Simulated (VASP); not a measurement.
The system is MgF.

```xyz
4
Lattice="1.8252 -4.8088 0.0000 1.8252 4.8088 0.0000 0.0000 0.0000 3.6348" Properties=species:S:1:pos:R:3 pbc="T T T"
Mg    1.8252    1.4003    2.7261
Mg    1.8252   -1.4003    0.9087
F     1.8252    4.0625    2.7261
F     1.8252   -4.0625    0.9087
```

- Program: VASP 6.6.1
- Task: relaxation of cell and atoms
- Functional: PBE
- Potentials or basis: VASP PAW PBE potentials, release 64 (Mg, F)
- Cutoff: 600 eV
- k mesh: 6 × 6 × 6
- Occupations: gaussian, width 0.1 eV
- Spin: no spin polarisation

At the start: pressure -4.9 GPa; volume 15.95 Å³/atom.

Q: How do energy, volume and symmetry change on relaxing?

A: Over 22 steps the energy falls by 560.3 meV/atom and the volume is 13.27 Å³/atom (-16.8 %); space group Cmcm (No. 63, to 0.1 Å) before and after.

The path:
| step | energy change (eV) | largest force (eV/Å) | pressure (GPa) | volume (Å³) |
| --- | --- | --- | --- | --- |
| 1 | 0.0000 | 1.3161 | -4.91 | 63.80 |
| 2 | -0.5786 | 0.4435 | -2.68 | 59.26 |
| 3 | -0.8460 | 0.1837 | 0.91 | 55.43 |
| 4 | -0.3619 | 1.2216 | 16.07 | 47.64 |
| 5 | -0.8761 | 0.3791 | 2.70 | 54.07 |
| 6 | -1.1165 | 0.5047 | 1.39 | 54.95 |
| 7 | -1.3452 | 0.5427 | 1.29 | 56.26 |
| 8 | -1.3907 | 0.5481 | 0.84 | 56.06 |
| 9 | -1.5745 | 0.4504 | -0.21 | 56.81 |
| 10 | -1.7484 | 0.6837 | -1.97 | 57.78 |
| 11 | -1.8931 | 0.7375 | -1.77 | 56.95 |
| 12 | -2.0612 | 0.7388 | -0.07 | 54.31 |
| 13 | -2.1255 | 0.5870 | -0.48 | 53.83 |
| 14 | -2.1146 | 0.9271 | -0.51 | 52.37 |
| 15 | -2.1754 | 0.3651 | -0.70 | 53.25 |
| 16 | -2.1771 | 0.4740 | -0.65 | 53.08 |
| 17 | -2.2285 | 0.2944 | 0.28 | 52.26 |
| 18 | -2.2306 | 0.2594 | 0.60 | 52.05 |
| 19 | -2.2390 | 0.0985 | 0.37 | 52.50 |
| 20 | -2.2404 | 0.0902 | 0.22 | 52.82 |
| 21 | -2.2405 | 0.0817 | 0.24 | 52.79 |
| 22 | -2.2412 | 0.0309 | -0.21 | 53.07 |

Final structure:
```
Mg F
1.0
     1.42256   -6.42777    0.00000
     1.42256    6.42777    0.00000
     0.00000    0.00000    2.90173
Mg F
2 2
Direct
  0.34430 0.65571 0.75000
  0.65571 0.34430 0.25000
  0.08796 0.91204 0.75000
  0.91204 0.08796 0.25000
```

Caveat: the volume moved by over 15 % at a fixed basis, so the end points are rough.

Timing: the PBE cell relaxation behind this (4 atoms in its input) took 10 min of wall time on one MPI rank of Intel Xeon Platinum 8488C (Sapphire Rapids). Command: `mpirun -np 1 vasp_std > vasp.out`. The host was shared, so the time is rough.
